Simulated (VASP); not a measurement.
# CmTe (Pm-3m) in VASP: single point with PBE

Aim: the single point of CmTe with PBE.

Program: VASP 6.6.1. These are calculated values, not measurements. Logs are shortened: lines on timing, memory, paths and dates and some standing lists are left out, and cuts for length are marked.

**1. The cell of the first run**

Symmetry: Pm-3m, No. 221, cubic system. Conventional cell: a = 3.854 Å, b = 3.854 Å, c = 3.854 Å, α = 90.00°, β = 90.00°, γ = 90.00°. Cm (site symmetry m-3m) has 8 Te at 3.34 Å and 6 Cm at 3.85 Å within 4.4 Å. Te (site symmetry m-3m) has 8 Cm at 3.34 Å and 6 Te at 3.85 Å within 4.4 Å.

**2. Single point, PBE, collinear spin**

Contents of INCAR:

```
SYSTEM = CmTe
ALGO = Normal ; EDIFF = 1E-7
ENCUT = 520 ; GGA = PE
ISIF = 2 ; ISMEAR = 0
ISPIN = 2 ; LASPH = .True.
LCHARG = .False. ; LMAXMIX = 6
LORBIT = 11 ; LREAL = .False.
LWAVE = .False. ; MAGMOM = 7 0
NBANDS = 23 ; NELM = 150
PREC = Accurate ; SIGMA = 0.05
```

Contents of KPOINTS:

```
k-points
0
Gamma
  6 6 6
  0 0 0
```

Contents of POSCAR:

```
CmTe
1.0
    3.8540649706      0.0000000000      0.0000000000
    0.0000000000      3.8540649706      0.0000000000
    0.0000000000      0.0000000000      3.8540649706
Cm Te
1 1
Direct
    0.0000000000      0.0000000000      0.0000000000
    0.5000000000      0.5000000000      0.5000000000
```

Potentials or basis: VASP PAW PBE potentials, release 64 (Cm, Te).

Command:

```sh
cat potpaw_PBE.64/Cm/POTCAR potpaw_PBE.64/Te/POTCAR > POTCAR
mpirun -np 1 vasp_std > vasp.out
```

OUTCAR:

```text
SYSTEM = CmTe
   EDIFF = 1E-7
   ENCUT = 520
   GGA = PE
   ISIF = 2
   ISMEAR = 0
   ISPIN = 2
   LASPH = .True.
   LORBIT = 11
   LREAL = .False.
   NELM = 150
   PREC = Accurate

 ion  position               nearest neighbor table
   1  0.000  0.000  0.000-   2 3.34   2 3.34   2 3.34   2 3.34   2 3.34   2 3.34   2 3.34   2 3.34

   2  0.500  0.500  0.500-   1 3.34   1 3.34   1 3.34   1 3.34   1 3.34   1 3.34   1 3.34   1 3.34

  LATTYP: Found a simple cubic cell.
 ALAT       =     3.8540649706

  Lattice vectors:

 A1 = (   3.8540649706,   0.0000000000,   0.0000000000)
 A2 = (   0.0000000000,   3.8540649706,   0.0000000000)
 A3 = (   0.0000000000,   0.0000000000,   3.8540649706)

Analysis of symmetry for initial positions (statically):
=====================================================================
 Subroutine PRICEL returns:
 Original cell was already a primitive cell.

 Routine SETGRP: Setting up the symmetry group for a
 simple cubic supercell.

 Subroutine GETGRP returns: Found 48 space group operations
 (whereof 48 operations were pure point group operations)
 out of a pool of 48 trial point group operations.

The static configuration has the point symmetry O_h .

Analysis of symmetry for dynamics (positions and initial velocities):
=====================================================================
 Subroutine PRICEL returns:
 Original cell was already a primitive cell.

 Routine SETGRP: Setting up the symmetry group for a
 simple cubic supercell.

 Subroutine GETGRP returns: Found 48 space group operations
 (whereof 48 operations were pure point group operations)
 out of a pool of 48 trial point group operations.

The dynamic configuration has the point symmetry O_h .

Analysis of structural, dynamic, and magnetic symmetry:
=====================================================================
 Subroutine PRICEL returns:
 Original cell was already a primitive cell.

 Routine SETGRP: Setting up the symmetry group for a
 simple cubic supercell.

 Subroutine GETGRP returns: Found 48 space group operations
 (whereof 48 operations were pure point group operations)
 out of a pool of 48 trial point group operations.

The overall configuration has the point symmetry O_h .

 Subroutine INISYM returns: Found 48 space group operations
 (whereof 48 operations are pure point group operations),
 and found     1 'primitive' translations

----------------------------------------------------------------------------------------

                                     Primitive cell

  volume of cell :      57.2476

  direct lattice vectors                    reciprocal lattice vectors
     3.854064971  0.000000000  0.000000000     0.259466306  0.000000000  0.000000000
     0.000000000  3.854064971  0.000000000     0.000000000  0.259466306  0.000000000
     0.000000000  0.000000000  3.854064971     0.000000000  0.000000000  0.259466306

  length of vectors
     3.854064971  3.854064971  3.854064971     0.259466306  0.259466306  0.259466306

  position of ions in fractional coordinates (direct lattice)
     0.000000000  0.000000000  0.000000000
     0.500000000  0.500000000  0.500000000

  ion indices of the primitive-cell ions
   primitive index   ion index
                 1           1
                 2           2

----------------------------------------------------------------------------------------

 KPOINTS: k-points

Automatic generation of k-mesh.
 Grid dimensions read from file:
 generate k-points for:    6    6    6

 Generating k-lattice:

  Cartesian coordinates                     Fractional coordinates (reciprocal lattice)
     0.043244384  0.000000000  0.000000000     0.166666667  0.000000000  0.000000000
     0.000000000  0.043244384  0.000000000     0.000000000  0.166666667  0.000000000
     0.000000000  0.000000000  0.043244384     0.000000000  0.000000000  0.166666667

  Length of vectors
     0.043244384  0.043244384  0.043244384

  Shift w.r.t. Gamma in fractional coordinates (k-lattice)
     0.000000000  0.000000000  0.000000000

 Subroutine IBZKPT returns following result:
 ===========================================

 Found     20 irreducible k-points:

 Following reciprocal coordinates:
            Coordinates               Weight
  0.000000  0.000000  0.000000      1.000000
  0.166667  0.000000  0.000000      6.000000
  0.333333  0.000000  0.000000      6.000000
  0.500000  0.000000  0.000000      3.000000
  0.166667  0.166667  0.000000     12.000000
  0.333333  0.166667  0.000000     24.000000
[... 12 lines left out ...]
  0.500000  0.500000  0.333333      6.000000
  0.500000  0.500000  0.500000      1.000000
   k-points           NKPTS =     20   k-points in BZ     NKDIM =     20   number of bands    NBANDS=     23
   number of dos      NEDOS =    301   number of ions     NIONS =      2
   total plane-waves  NPLWV =  27000
   dimension x,y,z NGX =    30 NGY =   30 NGZ =   30
   dimension x,y,z NGXF=    60 NGYF=   60 NGZF=   60
   ions per type =               1   1
   NGX,Y,Z   is equivalent  to a cutoff of  12.94, 12.94, 12.94 a.u.
   NGXF,Y,Z  is equivalent  to a cutoff of  25.88, 25.88, 25.88 a.u.
 SYSTEM =  CmTe
   PREC   = accura    normal or accurate (medium, high low for compatibility)
   ISTART =      0    job   : 0-new  1-cont  2-samecut
   ICHARG =      2    charge: 1-file 2-atom 10-const
   ISPIN  =      2    spin polarized calculation?
   LNONCOLLINEAR =      F non collinear calculations
   LSORBIT =      F    spin-orbit coupling
   LASPH  =      T    aspherical Exc in radial PAW
   ENCUT  =  520.0 eV  38.22 Ry    6.18 a.u.   7.17  7.17  7.17*2*pi/ulx,y,z
   NELM   =    150;   NELMIN=  2; NELMDL= -5     # of ELM steps
   EDIFF  = 0.1E-06   stopping-criterion for ELM
   LREAL  =      F    real-space projection
   EDIFFG = 0.1E-05   stopping-criterion for IOM
   NSW    =      0    number of steps for IOM
   IBRION =     -1    ionic relax: 0-MD 1-quasi-New 2-CG
   NFREE  =      0    steps in history (QN), initial steepest desc. (CG)
   ISIF   =      2    stress and relaxation
   ISYM   =      2    0-nonsym 1-usesym 2-fastsym
   POTIM  = 0.5000    time-step for ionic-motion
   TEBEG  =    0.0;   TEEND  =   0.0 temperature during run
   PSTRESS=    0.0 pullay stress
   NELECT =      24.0000    total number of electrons
   NUPDOWN=      -1.0000    fix difference up-down
   EMIN   =  10.00;   EMAX   =-10.00  energy-range for DOS
[... 5 lines left out ...]
     AMIX     =   0.40;   BMIX     =  1.00
     AMIX_MAG =   1.60;   BMIX_MAG =  1.00
  volume/ion in A,a.u.               =      28.62       193.16
  Fermi-wavevector in a.u.,A,eV,Ry     =   1.225254  2.315395 20.425718  1.501248
  Thomas-Fermi vector in A             =   2.360299
   LORBIT       =     11    0 simple, 1 ext, 2 COOP (PROOUT), +10 PAW based schemes
   GGA     = PE    functional components
   LHFCALC =     F    Hartree Fock is set to
   AEXX    =    0.0000 exact exchange contribution
   IVDW    =     0    specifies the selected vdW correction
   LEPSILON=     F    determine dielectric tensor
   LRPA    =     F    only Hartree local field effects (RPA)
 spin polarized calculation
 Gauss-broadening in eV      SIGMA  =   0.05
  energy-cutoff  :      520.00
  volume of cell :       57.25
 maximum number of plane-waves:      1568
 NGX is ok and might be reduce to    30
   NGX = 15   NGY = 15   NGZ = 15

 number of electron      23.9999998 magnetization       7.7397167

 Free energy of the ion-electron system (eV)
  ---------------------------------------------------
  ext. energy  EPLUGINS =         0.00000000
  ---------------------------------------------------
  free energy    TOTEN  =       -23.09558367 eV

  energy without entropy =      -23.09470707  energy(sigma->0) =      -23.09514537

 E-fermi :   9.6944     XC(G=0): -10.5954

 val. band max:        9.6599514477   @ k =   0.5000   0.3333   0.0000
 cond. band min:       9.7443680044   @ k =   0.3333   0.0000   0.0000
 fundamental gap:      0.0844165566
 Fermi energy:         9.6943604476

 spin component 1

 k-point     1 :       0.0000    0.0000    0.0000
  band No.  band energies     occupation
      1     -42.9959      1.00000
      2     -12.7042      1.00000
      3     -12.7042      1.00000
      4     -12.7042      1.00000
      5      -3.0680      1.00000
      6       6.0592      1.00000
[... 15 lines left out ...]
     22      17.8822      0.00000
     23      17.8822      0.00000
[... 470 lines left out ...]
  band No.  band energies     occupation
      1     -42.9781      1.00000
      2     -12.9304      1.00000
      3     -12.9304      1.00000
      4     -12.9304      1.00000
      5      -0.9381      1.00000
      6       4.5543      1.00000
[... 15 lines left out ...]
     22      15.8791      0.00000
     23      15.8791      0.00000
 Fermi energy:         9.6943604476

 spin component 2

 k-point     1 :       0.0000    0.0000    0.0000
  band No.  band energies     occupation
      1     -39.1739      1.00000
      2      -9.8191      1.00000
      3      -9.8191      1.00000
      4      -9.8191      1.00000
      5      -2.9472      1.00000
      6       8.0747      1.00000
[... 15 lines left out ...]
     22      18.5799      0.00000
     23      18.5799      0.00000
[... 471 lines left out ...]
      1     -39.1521      1.00000
      2     -10.0726      1.00000
      3     -10.0726      1.00000
      4     -10.0726      1.00000
      5      -0.9666      1.00000
      6       4.8696      1.00000
[... 15 lines left out ...]
     22      17.2173      0.00000
     23      17.2173      0.00000

------------------------ aborting loop because EDIFF is reached ----------------------------------------

  FORCE on cell =-STRESS in cart. coord.  units (eV):
  Direction    XX          YY          ZZ          XY          YZ          ZX
  --------------------------------------------------------------------------------------
  -------------------------------------------------------------------------------------
  Total       -0.4247686     -0.4247686     -0.4247686      0.0000000      0.0000000      0.0000000
  in kB      -11.8879198    -11.8879198    -11.8879198      0.0000000      0.0000000      0.0000000
  external PRESSURE =     -11.8879198 kB  Pullay stress =       0.0000000 kB

 VOLUME and BASIS-vectors are now :
 -----------------------------------------------------------------------------
  energy-cutoff  :      520.00
  volume of cell :       57.25
      direct lattice vectors                 reciprocal lattice vectors
     3.854064971  0.000000000  0.000000000     0.259466306  0.000000000  0.000000000
     0.000000000  3.854064971  0.000000000     0.000000000  0.259466306  0.000000000
     0.000000000  0.000000000  3.854064971     0.000000000  0.000000000  0.259466306

 POSITION                                       TOTAL-FORCE (eV/Angst)
 -----------------------------------------------------------------------------------
      0.00000      0.00000      0.00000         0.000000      0.000000      0.000000
      1.92703      1.92703      1.92703         0.000000      0.000000      0.000000
 -----------------------------------------------------------------------------------
    total drift:                                0.000000     -0.000000     -0.000000

  FREE ENERGIE OF THE ION-ELECTRON SYSTEM (eV)
  ---------------------------------------------------
  free  energy   TOTEN  =       -23.0955836750 eV

  energy  without entropy=      -23.0947070681  energy(sigma->0) =      -23.09514537

 total charge

# of ion       s       p       d       f       tot
--------------------------------------------------
    1        2.155   6.213   0.761   6.982  16.111
    2        1.349   2.053   0.036   0.000   3.439
--------------------------------------------------
tot          3.504   8.267   0.797   6.982  19.550

 magnetization (x)

# of ion       s       p       d       f       tot
--------------------------------------------------
    1        0.046  -0.087   0.404   6.718   7.081
    2       -0.000  -0.059   0.014   0.000  -0.045
--------------------------------------------------
tot          0.045  -0.146   0.418   6.718   7.036
```

Wall time 96 s (1 thread of Intel Xeon Platinum 8375C at 2.90GHz (Ice Lake), shared host); peak memory 0.24 GiB.

Results:

* Free energy: -23.0956 eV
* Pressure: -1.2 GPa
* Net moment: 7.74 μB per cell
* Site moments: Cm +7.08; Te -0.04 μB
* Valence electrons inside the program's atomic spheres: Cm 16.11; Te 3.44

Levels at points of the mesh, in eV from the Fermi level:
Spin up:
```tsv
k point	band 13	band 14	band 15	band 16	band 17	band 18	band 19	band 20
(0.00, 0.00, 0.00)	-1.67	-1.67	-1.00	-1.00	-1.00	0.20	3.07	3.07
(0.50, 0.00, 0.00)	-3.30	-2.30	-2.30	-0.86	3.45	3.91	4.24	4.51
(0.50, 0.50, 0.00)	-3.13	-3.13	-2.21	-0.08	1.12	1.12	1.47	4.64
(0.50, 0.50, 0.50)	-3.34	-3.34	-3.23	2.89	2.89	2.89	4.80	5.15
```
Spin down:
```csv
k point,band 4,band 5,band 6,band 7,band 8,band 9,band 10,band 11,band 12,band 13
"(0.00, 0.00, 0.00)",-19.51,-12.64,-1.62,-1.62,-1.62,-0.19,-0.19,0.45,0.45,0.45
"(0.50, 0.00, 0.00)",-19.47,-11.40,-5.97,-1.98,-1.98,0.09,0.40,0.46,0.46,0.46
"(0.50, 0.50, 0.00)",-19.43,-11.40,-3.89,-3.89,-1.29,-0.76,0.44,0.44,0.67,0.67
"(0.50, 0.50, 0.50)",-19.77,-10.66,-4.82,-4.82,-4.82,0.50,0.50,0.50,0.67,0.68
```

Caveat: the magnetic or orbital state may not be the lowest; spin-orbit coupling is left out, which moves the levels of the heavy elements.
